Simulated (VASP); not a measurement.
Wanted: the native input for a VASP 6.6.1 run.

```
Task                   : single point
Functional             : PBE
Potentials or basis    : VASP PAW PBE potentials, release 64 (B, N)
Cutoff                 : 600 eV
k mesh                 : 13 × 13 × 5
Occupations            : fermi-dirac, width 0.01 eV
Spin                   : no spin polarisation
Dipole correction      : no
Further INCAR settings : ALGO = Normal; EDIFF = 1e-06; NBANDS = 16
```

The structure of BN lies in POSCAR:

```
BN
1.0
    2.4883437615      0.0000000000      0.0000000000
   -1.2441718807      2.1549689108      0.0000000000
    0.0000000000      0.0000000000      6.4954828762
B N
2 2
Direct
    0.3335953968      0.6664046027      0.2500000001
    0.6664046027      0.3335953968      0.7500000004
    0.3342158668      0.6657841327      0.7500000004
    0.6657841327      0.3342158668      0.2500000001
```

One way to write it, as run:

INCAR

```
PREC = Accurate ; ENCUT = 600
EDIFF = 1E-6 ; ISMEAR = -1
SIGMA = 0.01 ; LREAL = F
LASPH = T ; NELM = 120
ALGO = Normal ; ISIF = 2
LWAVE = F ; LCHARG = F
GGA = PE ; NBANDS = 16
GGA_COMPAT = F
```

KPOINTS

```
regular mesh
0
Gamma
  13 13 5
```

Potentials or basis: VASP PAW PBE potentials, release 64 (B, N).

Command:

```console
$ cat potpaw_PBE.64/B/POTCAR potpaw_PBE.64/N/POTCAR > POTCAR
$ mpirun -np 1 vasp_std > vasp.out
```

Results of the run:

```json
{
 "Pressure": "8.4 GPa",
 "Largest force": "0.217 eV/Å",
 "Band gap on the k mesh": "4.27 eV (least direct gap 4.65 eV)"
}
```

Caveat: the stress differs along the axes, from 4 to 11 GPa; this functional lacks dispersion, which binds layers or chains, so the pressure and a relaxed spacing across them are unreliable.

Run time: 73 s on 1 thread of Intel(R) Xeon(R) Platinum 8259CL CPU @ 2.50GHz (Skylake/Cascade Lake), with other jobs on the host, peak memory 0.21 GiB.
